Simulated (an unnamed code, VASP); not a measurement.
# AgPdO2: VASP beside the unnamed code

Contents of INCAR:

```
SYSTEM = AgPdO2
ALGO = Normal ; EDIFF = 1E-7
ENCUT = 520 ; GGA = CA
ISIF = 2 ; ISMEAR = -1
LASPH = .TRUE. ; LCHARG = .FALSE.
LREAL = .FALSE. ; LWAVE = .FALSE.
NBANDS = 24 ; NELM = 80
PREC = Accurate ; SIGMA = 0.05
```

Contents of KPOINTS:

```
k-points
0
G
  8 7 5
  0 0 0
```

POSCAR

```
AgPdO2
1.0
    3.0045097400      0.0000000000      0.0000000000
    0.0000000000      3.3471709200      0.0000000000
    0.0000000000      0.0000000000      5.4231404900
Ag Pd O
1 1 2
Direct
    0.5000000000      0.5000000000      0.5000000000
   -0.0750000000      0.0000000000      0.0369063795
    0.5750000000      0.0000000000      0.2091361505
    0.5000000000      0.0000000000      0.7539574700
```

Input for the unnamed code:

```yaml
crystal:
  lattice:
    - [3.00450974, 0.0, 0.0]
    - [0.0, 3.34717092, 0.0]
    - [0.0, 0.0, 5.42314049]
  atoms:
    - { symbol: Ag, position: [0.5, 0.5, 0.5] }
    - { symbol: Pd, position: [-0.075, 0.0, 0.0369063795] }
    - { symbol: O, position: [0.575, 0.0, 0.2091361505] }
    - { symbol: O, position: [0.5, 0.0, 0.75395747] }
kpoints:
  mp_grid: { grid: [8, 7, 5] }
scf:
  occupations: { method: fermi_dirac, width: 0.05 }
hamiltonian:
  xc: lda
  pseudopotentials: { kind: paw, level: accurate }
output:
  forces: true
  stress: true
  eigenvalues: true
```

Alike in both runs: task single point; functional LDA; k mesh 8 × 7 × 5; occupations fermi-dirac, width 0.05 eV; no spin polarisation.

|  | VASP | unnamed code |
| --- | --- | --- |
| version | VASP 6.6.1 | unnamed code |
| potentials or method | VASP PAW LDA potentials, release 64 (Ag, Pd, O) | PAW with other files of the unnamed code's library (level accurate), scalar-relativistic |
| plane-wave cutoff (eV) | 520 | 900 |
| valence electrons in the cell | 33 | 49 |

```csv
,VASP,unnamed code,unnamed code less VASP
pressure (GPa),42.2,45.3,+3.13
"traceless stress, the component that is largest in VASP (GPa)",-62.55,-66.64,-4.093
rms of the force components (eV/Å),14.220,14.863,+0.6428
```

LDA's correlation is that of Perdew and Zunger in VASP and of Perdew and Wang (1992) in the unnamed code. Atom by atom the forces differ by 0.649 eV/Å (rms over components). Both programs put the cell under a high pressure, so it lies far from rest at this level. VASP's potentials hold 33 valence electrons a cell and the unnamed code's 49, so a difference there can come from the potentials and not from the codes.

Time and hardware:

|  | VASP | unnamed code |
| --- | --- | --- |
| wall time | not given | 13 s |
| run on | 1 core | 1 thread |
| processor | Intel Xeon Platinum 8259CL (Skylake/Cascade Lake) | AMD EPYC 9R45 (Zen 5) |
| launch command | `mpirun -np 1 vasp_std > vasp.out` | `dft run input.yaml --threads 1 --pin off --max-ram 3072MiB --backend cpu --events-out ev --progress --plain --runs-dir out` |

Each run was timed once on a host shared with other jobs, which can slow it. A time includes anything else that the run computed. The unnamed code was a development build. These times show the scale of the cost.
